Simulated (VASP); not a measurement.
Write the native input for VASP 6.6.1 that does the following.

```yaml
Task: single point
Functional: PBE
Potentials_or_basis: VASP PAW PBE potentials, release 64 (Pt)
Cutoff: 520 eV
k_mesh: 20 × 20 × 20
Occupations: gaussian, width 0.15 eV
Spin: no spin polarisation
Dipole_correction: no
Further_INCAR_settings: ALGO = Normal; EDIFF = 1e-07; NBANDS = 11
```

The structure of Pt lies in POSCAR:

```
Pt
1.0
    0.0992482356      1.9750398879      1.9750398879
    1.9750398879      0.0992482356      1.9750398879
    1.9750398879      1.9750398879      0.0992482356
Pt
1
Direct
    0.0000000000      0.0000000000      0.0000000000
```

These files were run (other wordings do the same):

INCAR

```
SYSTEM = Pt
PREC = Accurate
ENCUT = 520
EDIFF = 1E-7
ISMEAR = 0
SIGMA = 0.15
LREAL = .FALSE.
LASPH = .TRUE.
NELM = 60
ALGO = Normal
ISIF = 2
LWAVE = .FALSE.
LCHARG = .FALSE.
GGA = PE
NBANDS = 11
```

KPOINTS

```
regular mesh
0
G
  20 20 20
  0 0 0
```

Potentials or basis: VASP PAW PBE potentials, release 64 (Pt).

Launch:

```bash
$ cat potpaw_PBE.64/Pt/POTCAR > POTCAR
$ mpirun -np 1 vasp_std > vasp.out
```

It gave:

```
Pressure               : 31.6 GPa
Band gap on the k mesh : zero (bands 5 and 6 overlap by 2.60 eV)
```

Caveat: the cell stands under pressure; spin-orbit coupling is left out, which moves the levels of the heavy elements.

It took 98 s on 1 thread of Intel(R) Xeon(R) Platinum 8259CL CPU @ 2.50GHz (Skylake/Cascade Lake) (shared host), peak memory 0.25 GiB.
